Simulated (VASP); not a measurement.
Wanted: the native input for a VASP 6.6.1 run.

* Task: single point
* Functional: r2SCAN
* Potentials or basis: VASP PAW PBE potentials, release 64 (Sn_d, K_sv, N)
* Cutoff: 660 eV
* k mesh: 6 × 6 × 6
* Occupations: methfessel-paxton, width 0.0131 eV
* Spin: no spin polarisation
* Dipole correction: no
* Further INCAR settings: ALGO = Normal; EDIFF = 1e-06; NBANDS = 27

The system is KSnN3.

```
Sn K N
1.0
     4.10833    0.00000    0.00000
     0.00000    4.10833    0.00000
     0.00000    0.00000    4.10833
Sn K N
1 1 3
Direct
  0.00000 0.00000 0.00000
  0.50000 0.50000 0.50000
  0.50000 0.00000 0.00000
  0.00000 0.50000 0.00000
  0.00000 0.00000 0.50000
```

The input as run:

POSCAR

```
KSnN3
1.0
    4.1083330000      0.0000000000      0.0000000000
    0.0000000000      4.1083330000      0.0000000000
    0.0000000000      0.0000000000      4.1083330000
Sn K N
1 1 3
Direct
    0.0000000000      0.0000000000      0.0000000000
    0.5000000000      0.5000000000      0.5000000000
    0.5000000000      0.0000000000      0.0000000000
    0.0000000000      0.5000000000      0.0000000000
    0.0000000000      0.0000000000      0.5000000000
```

INCAR.step1

```
ALGO = Normal
EDIFF = 1E-5
ENCUT = 660
GGA = PE
GGA_COMPAT = F
ISMEAR = 1
LASPH = T
LCHARG = F
LREAL = F
LWAVE = T
NBANDS = 27
NELM = 120
PREC = Accurate
SIGMA = 0.0131
```

INCAR.step2

```
ALGO = Normal
EDIFF = 1E-6
ENCUT = 660
GGA_COMPAT = F
ISIF = 2
ISMEAR = 1
ISTART = 1
LASPH = T
LCHARG = F
LMIXTAU = T
LREAL = F
LWAVE = F
METAGGA = R2SCAN
NBANDS = 27
NELM = 120
PREC = Accurate
SIGMA = 0.0131
```

KPOINTS

```
k-points
0
Gamma
  6 6 6
```

Potentials or basis: VASP PAW PBE potentials, release 64 (Sn_d, K_sv, N).

Command:

```sh
$ cat potpaw_PBE.64/Sn_d/POTCAR potpaw_PBE.64/K_sv/POTCAR potpaw_PBE.64/N/POTCAR > POTCAR
$ cp INCAR.step1 INCAR
$ mpirun -np 1 vasp_std > vasp.out
$ cp INCAR.step2 INCAR
$ mpirun -np 1 vasp_std > vasp.out
```

Results of the run:

```
Pressure               : 11.9 GPa
Band gap on the k mesh : zero (bands 19 and 20 overlap by 1.34 eV)
```

Caveat: the cell stands under pressure; the PAW data sets were made with another functional, which shifts forces and pressure a little; spin-orbit coupling is left out, which moves the levels of the heavy elements.

It took 2.2 min on 1 thread of Intel(R) Xeon(R) Platinum 8259CL CPU @ 2.50GHz (Skylake/Cascade Lake) (shared host), peak memory 0.24 GiB.
